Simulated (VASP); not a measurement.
AgCl:

```
CELL_PARAMETERS angstrom
4.07394 0.00000 0.00000
-2.03697 3.52813 0.00000
0.00000 0.00000 6.19984
ATOMIC_POSITIONS crystal
Ag 0.00000 0.00000 0.00000
Ag 0.00000 0.00000 0.50000
Cl 0.33333 0.66667 0.25000
Cl 0.66667 0.33333 0.75000
```

| Quantity | Value |
| --- | --- |
| Program | VASP 6.6.1 |
| Task | relaxation of cell and atoms |
| Functional | r2SCAN |
| Potentials or basis | VASP PAW PBE potentials, release 64 (Ag, Cl) |
| Cutoff | 600 eV |
| k mesh | 6 × 6 × 4 |
| Occupations | fermi-dirac, width 0.02 eV |
| Spin | no spin polarisation |

At the start: pressure -1.7 GPa; volume 22.28 Å³/atom.

Q: How do energy, volume and symmetry change on relaxing?

A: Over 6 steps the energy falls by 4.2 meV/atom and the volume is 21.52 Å³/atom (-3.4 %); space group P6_3/mmc (No. 194, to 0.1 Å) before and after.

The path:
| step | energy change (eV) | largest force (eV/Å) | pressure (GPa) | volume (Å³) |
| --- | --- | --- | --- | --- |
| 1 | 0.0000 | 0.0000 | -1.67 | 89.11 |
| 2 | -0.0165 | 0.0000 | -0.05 | 86.16 |
| 3 | -0.0165 | 0.0000 | 0.00 | 86.06 |
| 4 | -0.0166 | 0.0000 | 0.01 | 86.07 |
| 5 | -0.0168 | 0.0000 | 0.00 | 86.08 |
| 6 | -0.0169 | 0.0000 | 0.00 | 86.09 |

Final structure:
```
Ag Cl
1.0
     4.00737    0.00000    0.00000
    -2.00368    3.47048    0.00000
     0.00000    0.00000    6.19034
Ag Cl
2 2
Direct
  0.00000 0.00000 0.00000
  0.00000 0.00000 0.50000
  0.33333 0.66667 0.25000
  0.66667 0.33333 0.75000
```

Caveat: the PAW data sets were made with another functional, which shifts forces and pressure a little.

The r2SCAN cell relaxation behind this (4 atoms in its input) took 15 min of wall time on one MPI rank of AMD EPYC 9R14 (Zen 4). The command was `mpirun -np 1 vasp_std > vasp.out`. The host was shared, so the time is rough.
